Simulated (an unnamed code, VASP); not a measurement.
**Two plane-wave programs on MoS2**

INCAR

```
SYSTEM = MoS2
PREC = Accurate
ENCUT = 500
EDIFF = 1E-6
ISMEAR = 0
SIGMA = 0.15
LREAL = .FALSE.
LASPH = .TRUE.
NELM = 120
ALGO = Normal
ISIF = 2
LWAVE = .FALSE.
LCHARG = .FALSE.
GGA = PE
NBANDS = 20
GGA_COMPAT = .FALSE.
```

File KPOINTS:

```
Automatic mesh
0
G
  18 18 8
  0 0 0
```

POSCAR

```
MoS2
1.0
    3.1411847469      0.0000000000      0.0000000000
   -1.5705923735      2.7203457888      0.0000000000
    0.0000000000      0.0000000000      6.1247114470
Mo S
1 2
Direct
    0.0000000000      0.0000000000      0.5000000000
    0.3333333333      0.6666666667      0.2533079938
    0.6666666667      0.3333333333      0.7711829560
```

Input for the unnamed code:

```yaml
crystal:
  lattice:
    - [3.1411847469, 0.0, 0.0]
    - [-1.5705923735, 2.7203457888, 0.0]
    - [0.0, 0.0, 6.124711447]
  atoms:
    - { symbol: Mo, position: [0.0, 0.0, 0.5] }
    - { symbol: S, position: [0.3333333333, 0.6666666667, 0.2533079938] }
    - { symbol: S, position: [0.6666666667, 0.3333333333, 0.771182956] }
kpoints:
  mp_grid: { grid: [18, 18, 8] }
hamiltonian:
  xc: pbe
scf:
  occupations: { method: gaussian, width: 0.15 }
output:
  forces: true
  eigenvalues: true
  stress: true
```

Alike in both runs: task single point; functional PBE; k mesh 18 × 18 × 8; occupations gaussian, width 0.15 eV; no spin polarisation.

```csv
,VASP,unnamed code
version,VASP 6.6.1,unnamed code
potentials or method,"VASP PAW PBE potentials, release 64 (Mo_sv, S)","scalar-relativistic, plane waves, PAW"
plane-wave cutoff (eV),500,420
valence electrons in the cell,26,26
```

|  | VASP | unnamed code | unnamed code less VASP |
| --- | --- | --- | --- |
| gap on the k mesh at the Fermi level (eV) | none | none | - |
| pressure (GPa) | 5.6 | 5.7 | +0.11 |
| traceless stress, the component that is largest in VASP (GPa) | -0.56 | -0.56 | 0.000 |
| rms of the force components (eV/Å) | 0.713 | 0.714 | +0.0017 |

Atom by atom the forces differ by 0.005 eV/Å (rms over components). A gap of «none» marks a metal or a gap that the smearing closes.

Run times:

|  | unnamed code | VASP |
| --- | --- | --- |
| wall time | 20 s | not given |
| run on | 1 thread | 1 core |
| processor | Arm Neoverse V1 | virtual AMD Turin |
| launch command | `dft run input.yaml --threads 1 --pin off --max-ram 2560MiB --backend cpu --events-out ev --progress --plain --runs-dir out` | `mpirun -np 1 vasp_std > vasp.out` |

Each time is that of a single run on a shared host, so it is rough. A run may also have computed things that aren't shown. The unnamed code was a development build.
